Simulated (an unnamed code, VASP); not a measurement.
**KCl in VASP and in the unnamed code**

```
CELL_PARAMETERS angstrom
3.83920 0.00000 0.00000
0.00000 3.83920 0.00000
0.00000 0.00000 3.83920
ATOMIC_POSITIONS crystal
K 0.00000 0.00000 0.00000
Cl 0.50000 0.50000 0.50000
```

Alike in both runs: task single point; functional PBEsol; k mesh 5 × 5 × 5; no spin polarisation.

```csv
,VASP,unnamed code
version,VASP 6.6.1,unnamed code
potentials or method,"VASP PAW PBE potentials, release 64 (K_sv, Cl), cutoff 500 eV","plane waves, PAW"
occupations,"gaussian, width 0.01 eV",fixed
valence electrons in the cell,16,16
```

```tsv
	VASP	unnamed code	unnamed code less VASP
gap on the k mesh at the Fermi level (eV)	4.66	4.66	+0.004
```

VASP's potentials were made for PBE, not for PBEsol.
